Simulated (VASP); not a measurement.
# Bi2Te3 in VASP: single point with PBE

Aim: the single point of Bi2Te3 with PBE.

Program: VASP 6.6.1. These are calculated values, not measurements. Logs are shortened: lines on timing, memory, paths and dates and some standing lists are left out, and cuts for length are marked.

### Step 1. The cell of the first run

The cell holds a slab with vacuum, 5 atoms: a = 4.379 Å, b = 4.379 Å, c = 29.640 Å, α = 90.00°, β = 90.00°, γ = 120.00°.

### Step 2. Single point, PBE

INCAR

```
SYSTEM = Bi2Te3
ALGO = Normal ; DIPOL = 0.5 0.5 0.625
EDIFF = 1E-6 ; ENCUT = 400
GGA = PE ; GGA_COMPAT = .FALSE.
IDIPOL = 3 ; ISIF = 2
ISMEAR = 0 ; LASPH = .TRUE.
LCHARG = .FALSE. ; LDIPOL = .TRUE.
LREAL = .FALSE. ; LWAVE = .FALSE.
NBANDS = 32 ; NELM = 120
NELMDL = -8 ; PREC = Accurate
SIGMA = 0.04
```

KPOINTS

```
k-points
0
G
  12 12 1
  0 0 0
```

POSCAR

```
Bi2Te3
1.0
    4.3793863946      0.0000000000      0.0000000000
   -2.1896931973      3.7926598707      0.0000000000
    0.0000000000      0.0000000000     29.6400000000
Te Bi
3 2
Direct
    0.0000000000      0.0000000000      0.4955730149
    0.3333333333      0.6666666667      0.6247518514
    0.6666666667      0.3333333333      0.7538954146
    0.6666666667      0.3333333333      0.5543580940
    0.0000000000      0.0000000000      0.6951354887
```

Potentials or basis: VASP PAW PBE potentials, release 64 (Te, Bi_d).

The run is started by

```bash
> cat potpaw_PBE.64/Te/POTCAR potpaw_PBE.64/Bi_d/POTCAR > POTCAR
> mpirun -np 1 vasp_std > vasp.out
```

OUTCAR:

```text
SYSTEM = Bi2Te3
   EDIFF = 1E-6
   ENCUT = 400
   GGA = PE
   ISIF = 2
   ISMEAR = 0
   LASPH = .TRUE.
   LREAL = .FALSE.
   NELM = 120
   NELMDL = -8
   PREC = Accurate

 ion  position               nearest neighbor table
   1  0.000  0.000  0.496-   4 3.07   4 3.07   4 3.07
   2  0.333  0.667  0.625-   5 3.28   5 3.28   5 3.28   4 3.28   4 3.28   4 3.28
   3  0.667  0.333  0.754-   5 3.07   5 3.07   5 3.07
   4  0.667  0.333  0.554-   1 3.07   1 3.07   1 3.07   2 3.28   2 3.28   2 3.28
   5  0.000  0.000  0.695-   3 3.07   3 3.07   3 3.07   2 3.28   2 3.28   2 3.28

  LATTYP: Found a hexagonal cell.
 ALAT       =     4.3793863946
 C/A-ratio  =     6.7680714441

  Lattice vectors:

 A1 = (   4.3793863946,   0.0000000000,   0.0000000000)
 A2 = (  -2.1896931973,   3.7926598707,   0.0000000000)
 A3 = (   0.0000000000,   0.0000000000,  29.6400000000)

Analysis of symmetry for initial positions (statically):
=====================================================================
 Subroutine PRICEL returns:
 Original cell was already a primitive cell.

 Routine SETGRP: Setting up the symmetry group for a
 hexagonal supercell.

 Subroutine GETGRP returns: Found  6 space group operations
 (whereof  6 operations were pure point group operations)
 out of a pool of 24 trial point group operations.

The static configuration has the point symmetry C_3v.

Analysis of symmetry for dynamics (positions and initial velocities):
=====================================================================
 Subroutine PRICEL returns:
 Original cell was already a primitive cell.

 Routine SETGRP: Setting up the symmetry group for a
 hexagonal supercell.

 Subroutine GETGRP returns: Found  6 space group operations
 (whereof  6 operations were pure point group operations)
 out of a pool of 24 trial point group operations.

The dynamic configuration has the point symmetry C_3v.

 Subroutine INISYM returns: Found  6 space group operations
 (whereof  6 operations are pure point group operations),
 and found     1 'primitive' translations

----------------------------------------------------------------------------------------

                                     Primitive cell

  volume of cell :     492.3063

  direct lattice vectors                    reciprocal lattice vectors
     4.379386395  0.000000000  0.000000000     0.228342491  0.131833599  0.000000000
    -2.189693197  3.792659871  0.000000000     0.000000000  0.263667198  0.000000000
     0.000000000  0.000000000 29.640000000     0.000000000  0.000000000  0.033738192

  length of vectors
     4.379386395  4.379386395 29.640000000     0.263667198  0.263667198  0.033738192

  position of ions in fractional coordinates (direct lattice)
     0.000000000  0.000000000  0.495573015
     0.333333333  0.666666667  0.624751851
     0.666666667  0.333333333  0.753895415
     0.666666667  0.333333333  0.554358094
     0.000000000  0.000000000  0.695135489

  ion indices of the primitive-cell ions
   primitive index   ion index
                 1           1
                 2           2
                 3           3
                 4           4
                 5           5

----------------------------------------------------------------------------------------

 KPOINTS: k-points

Automatic generation of k-mesh.
 Grid dimensions read from file:
 generate k-points for:   12   12    1

 Generating k-lattice:

  Cartesian coordinates                     Fractional coordinates (reciprocal lattice)
     0.019028541  0.010986133  0.000000000     0.083333333  0.000000000  0.000000000
     0.000000000  0.021972266  0.000000000     0.000000000  0.083333333  0.000000000
     0.000000000  0.000000000  0.033738192     0.000000000  0.000000000  1.000000000

  Length of vectors
     0.021972266  0.021972266  0.033738192

  Shift w.r.t. Gamma in fractional coordinates (k-lattice)
     0.000000000  0.000000000  0.000000000

 Subroutine IBZKPT returns following result:
 ===========================================

 Found     19 irreducible k-points:

 Following reciprocal coordinates:
            Coordinates               Weight
  0.000000  0.000000  0.000000      1.000000
  0.083333 -0.000000  0.000000      6.000000
  0.166667  0.000000  0.000000      6.000000
  0.250000 -0.000000  0.000000      6.000000
  0.333333  0.000000  0.000000      6.000000
  0.416667  0.000000  0.000000      6.000000
[... 11 lines left out ...]
  0.333333  0.250000  0.000000     12.000000
  0.333333  0.333333  0.000000      2.000000
   k-points           NKPTS =     19   k-points in BZ     NKDIM =     19   number of bands    NBANDS=     32
   number of dos      NEDOS =    301   number of ions     NIONS =      5
   total plane-waves  NPLWV = 176400
   dimension x,y,z NGX =    30 NGY =   30 NGZ =  196
   dimension x,y,z NGXF=    60 NGYF=   60 NGZF=  392
   ions per type =               3   2
   NGX,Y,Z   is equivalent  to a cutoff of  11.39, 11.39, 10.99 a.u.
   NGXF,Y,Z  is equivalent  to a cutoff of  22.78, 22.78, 21.99 a.u.
 SYSTEM =  Bi2Te3
   PREC   = accura    normal or accurate (medium, high low for compatibility)
   ISTART =      0    job   : 0-new  1-cont  2-samecut
   ICHARG =      2    charge: 1-file 2-atom 10-const
   ISPIN  =      1    spin polarized calculation?
   LNONCOLLINEAR =      F non collinear calculations
   LSORBIT =      F    spin-orbit coupling
   LASPH  =      T    aspherical Exc in radial PAW
   ENCUT  =  400.0 eV  29.40 Ry    5.42 a.u.   7.14  7.14 48.34*2*pi/ulx,y,z
   NELM   =    120;   NELMIN=  2; NELMDL= -8     # of ELM steps
   EDIFF  = 0.1E-05   stopping-criterion for ELM
   LREAL  =      F    real-space projection
   EDIFFG = 0.1E-04   stopping-criterion for IOM
   NSW    =      0    number of steps for IOM
   IBRION =     -1    ionic relax: 0-MD 1-quasi-New 2-CG
   NFREE  =      0    steps in history (QN), initial steepest desc. (CG)
   ISIF   =      2    stress and relaxation
   ISYM   =      2    0-nonsym 1-usesym 2-fastsym
   POTIM  = 0.5000    time-step for ionic-motion
   TEBEG  =    0.0;   TEEND  =   0.0 temperature during run
   PSTRESS=    0.0 pullay stress
   NELECT =      48.0000    total number of electrons
   NUPDOWN=      -1.0000    fix difference up-down
   EMIN   =  10.00;   EMAX   =-10.00  energy-range for DOS
   EFERMI =   0.00;   METHOD = LEGACY
   ISMEAR =     0;   SIGMA  =   0.04  broadening in eV -4-tet -1-fermi 0-gaus
   EFERMI_NEDOS =   21; number of points for ismear=-14 and -15
   IALGO  =     38    algorithm
   IMIX   =      4    mixing-type and parameters
     AMIX     =   0.40;   BMIX     =  1.00
     AMIX_MAG =   1.60;   BMIX_MAG =  1.00
  volume/ion in A,a.u.               =      98.46       664.45
  Fermi-wavevector in a.u.,A,eV,Ry     =   0.753489  1.423887  7.724644  0.567745
  Thomas-Fermi vector in A             =   1.850940
   LORBIT       =      0    0 simple, 1 ext, 2 COOP (PROOUT), +10 PAW based schemes
   GGA     = PE    functional components
   LHFCALC =     F    Hartree Fock is set to
   AEXX    =    0.0000 exact exchange contribution
   IVDW    =     0    specifies the selected vdW correction
   LEPSILON=     F    determine dielectric tensor
   LRPA    =     F    only Hartree local field effects (RPA)
 non-spin polarized calculation
 Gauss-broadening in eV      SIGMA  =   0.04
  energy-cutoff  :      400.00
  volume of cell :      492.31
 maximum number of plane-waves:      9009
 NGX is ok and might be reduce to    30
   NGX = 15   NGY = 15   NGZ = 97

 dipolmoment           0.000000      0.000000      0.000223 electrons x Angstroem

 number of electron      48.0000007 magnetization

 dipolmoment           0.000000      0.000000     -0.000013 electrons x Angstroem

 Free energy of the ion-electron system (eV)
  ---------------------------------------------------
  ext. energy  EPLUGINS =         0.00000000
  ---------------------------------------------------
  free energy    TOTEN  =       -18.35205994 eV

  energy without entropy =      -18.35205994  energy(sigma->0) =      -18.35205994

 E-fermi :  -1.4669     XC(G=0):  -3.6669

 val. band max:       -1.6393620791   @ k =   0.1667   0.0833   0.0000
 cond. band min:      -0.5812310159   @ k =   0.0000   0.0000   0.0000
 fundamental gap:      1.0581310631
 Fermi energy:        -1.4668640935

 k-point     1 :       0.0000    0.0000    0.0000
  band No.  band energies     occupation
      1     -24.2684      2.00000
      2     -24.2684      2.00000
      3     -24.2674      2.00000
      4     -24.2674      2.00000
      5     -24.2581      2.00000
      6     -24.2570      2.00000
[... 24 lines left out ...]
     31       3.2025      0.00000
     32       3.2841      0.00000

 k-point     2 :       0.0833   -0.0000    0.0000
  band No.  band energies     occupation
      1     -24.2688      2.00000
      2     -24.2677      2.00000
      3     -24.2675      2.00000
      4     -24.2665      2.00000
      5     -24.2576      2.00000
      6     -24.2565      2.00000
[... 24 lines left out ...]
     31       3.3140      0.00000
     32       3.3366      0.00000

 k-point     3 :       0.1667    0.0000    0.0000
  band No.  band energies     occupation
      1     -24.2700      2.00000
      2     -24.2688      2.00000
      3     -24.2653      2.00000
      4     -24.2643      2.00000
      5     -24.2572      2.00000
      6     -24.2560      2.00000
[... 24 lines left out ...]
     31       3.3352      0.00000
     32       3.5641      0.00000

 k-point     4 :       0.2500   -0.0000    0.0000
  band No.  band energies     occupation
      1     -24.2720      2.00000
      2     -24.2706      2.00000
      3     -24.2626      2.00000
      4     -24.2616      2.00000
      5     -24.2587      2.00000
      6     -24.2572      2.00000
[... 479 lines left out ...]
     31       3.9708      0.00000
     32       4.0117      0.00000

 k-point    18 :       0.3333    0.2500    0.0000
  band No.  band energies     occupation
      1     -24.2710      2.00000
      2     -24.2701      2.00000
      3     -24.2647      2.00000
      4     -24.2621      2.00000
      5     -24.2579      2.00000
      6     -24.2570      2.00000
[... 24 lines left out ...]
     31       3.8674      0.00000
     32       4.7249      0.00000

 k-point    19 :       0.3333    0.3333    0.0000
  band No.  band energies     occupation
      1     -24.2692      2.00000
      2     -24.2691      2.00000
      3     -24.2666      2.00000
      4     -24.2630      2.00000
      5     -24.2559      2.00000
      6     -24.2555      2.00000
[... 24 lines left out ...]
     31       4.8616      0.00000
     32       4.8624      0.00000

------------------------ aborting loop because EDIFF is reached ----------------------------------------

 vacuum level on the upper side and lower side of the slab       (xc-potential included)        -0.007        -0.007

  FORCE on cell =-STRESS in cart. coord.  units (eV):
  Direction    XX          YY          ZZ          XY          YZ          ZX
  --------------------------------------------------------------------------------------
  -------------------------------------------------------------------------------------
  Total        0.7811512      0.7811512     -0.0462600     -0.0000000      0.0000000      0.0000000
  in kB        2.5422035      2.5422035     -0.1505500     -0.0000000      0.0000000      0.0000000
  external PRESSURE =       1.6446190 kB  Pullay stress =       0.0000000 kB

 VOLUME and BASIS-vectors are now :
 -----------------------------------------------------------------------------
  energy-cutoff  :      400.00
  volume of cell :      492.31
      direct lattice vectors                 reciprocal lattice vectors
     4.379386395  0.000000000  0.000000000     0.228342491  0.131833599  0.000000000
    -2.189693197  3.792659871  0.000000000     0.000000000  0.263667198  0.000000000
     0.000000000  0.000000000 29.640000000     0.000000000  0.000000000  0.033738192

 POSITION                                       TOTAL-FORCE (eV/Angst)
 -----------------------------------------------------------------------------------
      0.00000      0.00000     14.68878         0.000000     -0.000000     -0.004083
     -0.00000      2.52844     18.51764         0.000000     -0.000000     -0.000582
      2.18969      1.26422     22.34546         0.000000      0.000000      0.009050
      2.18969      1.26422     16.43117        -0.000000      0.000000      0.003917
      0.00000      0.00000     20.60382        -0.000000      0.000000     -0.008302
 -----------------------------------------------------------------------------------
    total drift:                               -0.000000     -0.000000     -0.002141

  FREE ENERGIE OF THE ION-ELECTRON SYSTEM (eV)
  ---------------------------------------------------
  free  energy   TOTEN  =       -18.3520599429 eV

  energy  without entropy=      -18.3520599429  energy(sigma->0) =      -18.35205994

 vacuum level on the upper side and lower side of the slab         3.768         3.768
```

Run time: 11 min. Hardware: 1 thread of AMD EPYC 7R43 (Zen 3), shared host; peak memory 0.46 GiB.

What came out:

```
Free energy            : -18.3521 eV
Largest force          : 0.009 eV/Å
Band gap on the k mesh : 1.06 eV (least direct gap 1.27 eV)
```

Forces on the atoms (eV/Å):
```
Te   0.000  0.000 -0.004
Te   0.000  0.000 -0.001
Te   0.000  0.000  0.009
Bi   0.000  0.000  0.004
Bi   0.000  0.000 -0.008
```

Caveat: spin-orbit coupling is left out, which moves the levels of the heavy elements.
